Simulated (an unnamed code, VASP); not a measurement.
# Mg3Cd2Se5: VASP beside the unnamed code

```
Mg Cd Se
1.0
    -0.00089   -3.97984    0.00072
     3.98019    0.00087   -0.00048
    -1.99063    1.98752   13.96722
Mg Cd Se
3 2 5
Cartesian
  1.9899 -1.9895 2.7230
  -0.0013 -0.0035 11.2447
  -0.0007 0.0000 -0.0003
  0.0004 0.0011 5.5634
  1.9893 -1.9910 8.4028
  1.9896 -1.9889 5.5097
  -0.0007 -0.0018 8.4584
  1.9885 -1.9925 11.2541
  1.9896 -1.9894 0.0004
  -0.0002 0.0002 2.7138
```

Change from the starting cell: cell x1, atoms moved at random (sigma 0.1 Å) and cell strained at random (1.5 %), then relaxed without symmetry.

Alike in both runs: functional PBE; k mesh 4 × 4 × 4; occupations gaussian, width 0.1 eV; no spin polarisation.

The unnamed code relaxed the structure, and its values are those at the end. VASP's run is a single point on that final structure, the one shown.

|  | VASP | unnamed code |
| --- | --- | --- |
| version | VASP 6.6.1 | unnamed code |
| potentials or method | VASP PAW PBE potentials, release 64 (Mg, Cd, Se) | scalar-relativistic, plane waves, PAW |
| plane-wave cutoff (eV) | 520 | 420 |
| valence electrons in the cell | 60 | 150 |

The unnamed code gave:

* gap on the k mesh at the Fermi level (eV): 0.34
* least direct gap on the mesh (eV): 0.71
* pressure (GPa): 0.0
* rms of the force components (eV/Å): 0.003

**Question.** Which values does VASP return?

**Answer.** gap on the k mesh at the Fermi level (eV): 0.33; least direct gap on the mesh (eV): 0.69; pressure (GPa): 0.1; rms of the force components (eV/Å): 0.007.

The functional is the same, so the differences come from potentials, cutoffs and numerics. VASP's potentials hold 60 valence electrons a cell and the unnamed code's 150, so a difference there can come from the potentials and not from the codes.

Cost of the runs:

- unnamed code: 193 s of wall time on 4 threads of an Intel Xeon at 2.5 GHz (Skylake/Cascade Lake), started by `dft run input.yaml --threads 4 --pin off --max-ram 8192MiB --backend cpu --events-out ev --progress --plain --runs-dir out`.

Each time is that of a single run on a host shared with other jobs, which can slow it. The unnamed code's time covers its whole relaxation, of 7 steps. The unnamed code was a development build.
